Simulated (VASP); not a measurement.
PtSe2: single point with PBEsol

PtSe2:

```
Pt Se
1.0
     3.72400    0.00000    0.00000
    -1.86200    3.37021    0.00000
     0.00000    0.00000    5.06200
Pt Se
1 2
Cartesian
  0.0000 0.0000 0.0000
  0.0000 2.2468 1.2655
  1.8620 1.1234 3.7965
```

This cell differs from its parent crystal: strain +0.0450 x Voigt [0, 1, 0, 0, 0, 0].

```yaml
Program: VASP 6.6.1
Task: single point
Functional: PBEsol
Potentials_or_basis: VASP PAW PBE potentials, release 64 (Pt, Se)
Cutoff: 520 eV
k_mesh: 12 × 12 × 10
Occupations: gaussian, width 0.15 eV
Spin: no spin polarisation
Dipole_correction: no
Further_INCAR_settings: ALGO = Normal; EDIFF = 1e-06; NBANDS = 18
```

```json
{"Pressure": "-3.7 GPa", "Largest force": "0.194 eV/Å", "Band gap on the k mesh": "zero (bands 11 and 12 overlap by 0.57 eV)"}
```

Forces on the atoms (eV/Å):
```
Pt   0.000  0.000  0.000
Se   0.000 -0.144 -0.130
Se   0.000  0.144  0.130
```

Stress tensor (GPa, compression positive):
```
-1.49  0.00  0.00
 0.00 -7.12 -1.41
 0.00 -1.41 -2.59
```

Levels at points of the mesh, in eV from the Fermi level:
```
           k point  band 9  band 10  band 11  band 12  band 13  band 14
(0.00, 0.00, 0.00)   -1.11    -0.91     0.49     1.29     1.44     3.55
(0.50, 0.00, 0.00)   -3.31    -3.17    -2.79     0.67     2.23     4.48
(0.00, 0.50, 0.00)   -3.21    -3.17    -2.82     0.53     2.37     4.89
(0.00, 0.00, 0.50)   -1.67    -1.53    -1.34     2.10     2.26     4.75
(0.50, 0.00, 0.50)   -2.94    -2.82    -1.23     0.88     1.38     4.47
(0.00, 0.50, 0.50)   -3.11    -2.48    -1.15     1.08     1.29     4.58
```

It took 3.8 min on 1 thread of Intel(R) Xeon(R) Platinum 8488C (Sapphire Rapids), on a shared host, peak memory 0.54 GiB.

Caveat: the cell differs from its parent crystal (strain +0.0450 x Voigt [0, 1, 0, 0, 0, 0]); the stress differs along the axes, from -7 to -1 GPa; the PAW data sets were made with another functional, which shifts forces and pressure a little; spin-orbit coupling is left out, which moves the levels of the heavy elements.
